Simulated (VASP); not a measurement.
# WS: single point with PBE

WS:

```xyz
4
Lattice="3.0081 0.0000 0.0000 0.0000 3.0081 0.0000 0.0000 0.0000 6.0161" Properties=species:S:1:pos:R:3 pbc="T T T"
W     3.0081    3.0081    0.0000
W     3.0081    3.0081    3.0081
S     1.5040    1.5040    1.5040
S     1.5040    1.5040    4.5121
```

```
Program             : VASP 6.6.1
Task                : single point
Functional          : PBE
Potentials or basis : VASP PAW PBE potentials, release 64 (W_sv, S)
Cutoff              : 500 eV
k mesh              : 14 × 14 × 7
Occupations         : gaussian, width 0.1 eV
Spin                : collinear spin
Starting moments    : [1.0, -1.0, 0.0, 0.0] μB
```

```yaml
Pressure: 0.4 GPa
Band_gap_on_the_k_mesh: zero (filled and empty bands overlap)
Net_moment: 0.00 μB per cell
Valence_electrons_inside_the_program's_atomic_spheres: W 12.02; S 3.62
```

Levels at points of the mesh, in eV from the Fermi level:
Spin up:
| k point | band 18 | band 19 | band 20 | band 21 | band 22 | band 23 |
| --- | --- | --- | --- | --- | --- | --- |
| (0.00, 0.00, 0.00) | -2.86 | -2.86 | 1.20 | 1.20 | 1.20 | 1.86 |
| (0.50, 0.00, 0.00) | -1.55 | -1.16 | -1.16 | 0.57 | 1.86 | 2.80 |
| (0.50, 0.50, 0.00) | -1.16 | -1.16 | 0.57 | 2.51 | 2.51 | 2.51 |
Spin down:
```
           k point  band 18  band 19  band 20  band 21  band 22  band 23
(0.00, 0.00, 0.00)    -2.86    -2.86     1.20     1.20     1.20     1.86
(0.50, 0.00, 0.00)    -1.55    -1.16    -1.16     0.57     1.86     2.80
(0.50, 0.50, 0.00)    -1.16    -1.16     0.57     2.51     2.51     2.51
```

It took 9 min on 1 thread of Oxide Virtual Turin-like Processor, on a shared host, peak memory 0.4 GiB.

Caveat: spin-orbit coupling is left out, which moves the levels of the heavy elements.
